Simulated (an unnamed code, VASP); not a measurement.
## AlGa3N4 in VASP and in the unnamed code

```
CELL_PARAMETERS angstrom
4.42675 0.10336 0.10336
0.10336 4.42675 0.10336
0.10336 0.10336 4.42675
ATOMIC_POSITIONS crystal
Al 0.00000 0.00000 0.00000
Ga 0.50000 0.50000 0.00000
Ga 0.50000 0.00000 0.50000
Ga 0.00000 0.50000 0.50000
N 0.75481 0.75481 0.24519
N 0.75481 0.24519 0.75481
N 0.24519 0.75481 0.75481
N 0.24519 0.24519 0.24519
```

Change from the starting cell: equal engineering shear yz, xz and xy +0.0467, equal normal strain along x, y and z +0.0000.

Alike in both runs: task single point; functional LDA; k mesh 6 × 6 × 6; occupations gaussian, width 0.05 eV; no spin polarisation.

|  | VASP | unnamed code |
| --- | --- | --- |
| version | VASP 6.6.1 | unnamed code |
| potentials or method | VASP PAW LDA potentials, release 64 (Al, Ga_d, N_h) | scalar-relativistic, plane waves, PAW |
| plane-wave cutoff (eV) | 1330 | 520 |
| valence electrons in the cell | 62 | 62 |

|  | VASP | unnamed code | unnamed code less VASP |
| --- | --- | --- | --- |
| gap on the k mesh at the Fermi level (eV) | 2.32 | 2.32 | -0.008 |
| least direct gap on the mesh (eV) | 2.32 | 2.32 | -0.008 |
| pressure (GPa) | 2.7 | 1.7 | -0.99 |
| traceless stress, the component that is largest in VASP (GPa) | -9.39 | -9.26 | +0.130 |
| rms of the force components (eV/Å) | 0.329 | 0.312 | -0.0165 |

The unnamed code warns that its potentials were made for another functional, while VASP's fit it. LDA's correlation is that of Perdew and Zunger in VASP and of Perdew and Wang (1992) in the unnamed code. Atom by atom the forces differ by 0.020 eV/Å (rms over components).

Time and hardware:

|  | VASP | unnamed code |
| --- | --- | --- |
| wall time | not given | 7.2 s |
| run on | 1 core | 2 threads |
| processor | Intel Xeon Platinum 8559C (Emerald Rapids) | Arm Neoverse V2 |
| launch command | `mpirun -np 1 vasp_std > vasp.out` | `dft run input.yaml --threads 2 --pin off --max-ram 4096MiB --backend cpu --events-out ev --progress --plain --runs-dir out` |

Each time is that of a single run on a shared host, so it is rough. A time includes anything else that the run computed. The unnamed code was a development build.
